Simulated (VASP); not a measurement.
A run of VASP 6.6.1 is set up as follows.

Contents of INCAR:

```
SYSTEM = SiC3
PREC = Accurate ; ENCUT = 600
EDIFF = 1E-6 ; ISMEAR = 0
SIGMA = 0.01 ; LREAL = .FALSE.
LASPH = .TRUE. ; NELM = 120
ALGO = Normal ; ISIF = 2
LWAVE = .FALSE. ; LCHARG = .FALSE.
GGA = CA ; NBANDS = 16
GGA_COMPAT = .FALSE.
```

The input KPOINTS:

```
Automatic mesh
0
G
  4 4 4
  0 0 0
```

Contents of POSCAR:

```
SiC3
1.0
    1.4154339597      0.8172011777      4.6700734294
   -1.4154339597      0.8172011777      4.6700734294
    0.0000000000     -1.6344023553      4.6700734294
C Si
3 1
Direct
    1.0082378924      0.0082378924      0.0082378924
    0.4889604674      0.4889604674      0.4889604674
    0.3791724034      0.3791724034      0.3791724034
    0.8736292368      0.8736292368      0.8736292368
```

Potentials or basis: VASP PAW LDA potentials, release 64 (C, Si).

Command:

```bash
$ cat potpaw_LDA.64/C/POTCAR potpaw_LDA.64/Si/POTCAR > POTCAR
$ mpirun -np 1 vasp_std > vasp.out
```

Problem. Estimate the pressure.

Solution. -6.4 GPa.

Problem. What does it give for the largest force?

Solution. 0.342 eV/Å.

Problem. Predict the band gap on the k mesh.

Solution. 1.50 eV (least direct gap 3.12 eV).

Stress tensor (GPa, compression positive):
```
-5.79  0.00  0.00
 0.00 -5.79  0.00
 0.00  0.00 -7.65
```

Caveat: the k points lie up to 0.65 Å⁻¹ apart. A k mesh can miss the band edges.

The LDA single point behind this (4 atoms in its input) took 32 s (wall time) on one MPI rank of AMD EPYC 7R13. The host was shared with other jobs.
